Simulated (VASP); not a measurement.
TiSi2:

```
Ti Si
1.0
     0.00000    4.11752    4.26290
     2.38951    0.00000    4.26290
     2.38951    4.11752    0.00000
Ti Si
2 4
Direct
  0.75000 0.75000 0.75000
  0.50000 0.50000 0.50000
  0.41257 0.08743 0.41257
  0.08743 0.41257 0.08743
  0.16257 0.83743 0.16257
  0.83743 0.16257 0.83743
```

Base run:

```yaml
Program: VASP 6.6.1
Functional: PBE
Potentials_or_basis: VASP PAW PBE potentials, release 64 (Ti_sv, Si)
Cutoff: 520 eV
k_mesh: 7 × 7 × 7
Occupations: fermi-dirac, width 0.05 eV
Spin: no spin polarisation
Hubbard_terms: Ti d U = 3.0 eV
```

Its results: band gap on the k mesh zero (bands 20 and 21 overlap by 1.91 eV); pressure 5.7 GPa; largest force 0.080 eV/Å.

Problem. After a change of settings the same cell gave: band gap on the k mesh zero (bands 20 and 21 overlap by 1.85 eV); pressure 3.3 GPa; largest force 0.013 eV/Å. Which change was it?
A. hubbard terms from Ti d U = 3.0 eV to Ti d U = 2.0 eV; further incar settings from ALGO = Normal; EDIFF = 1e-06; NBANDS = 29 to ALGO = Normal; EDIFF = 1e-07; NBANDS = 29
B. further incar settings from ALGO = Normal; EDIFF = 1e-06; NBANDS = 29 to ALGO = Normal; EDIFF = 1e-07; NBANDS = 29
C. hubbard terms from Ti d U = 3.0 eV to Ti d U = 1.0 eV

Solution. C.

Caveats: the cell stands under pressure; U without spin polarisation on a metal has little footing; the U is typed as a test and isn't derived for this compound.

Time and hardware: 5 timed runs behind this (PBE+U single point; inputs of 6 atoms) took 82 s to 5.2 min of wall time each (median 1.7 min), on one MPI rank of Intel Xeon 6975P-C (Granite Rapids) or Intel Xeon 8259CL. Launch command: `mpirun -np 1 vasp_std > vasp.out`. The hosts were shared with other jobs.
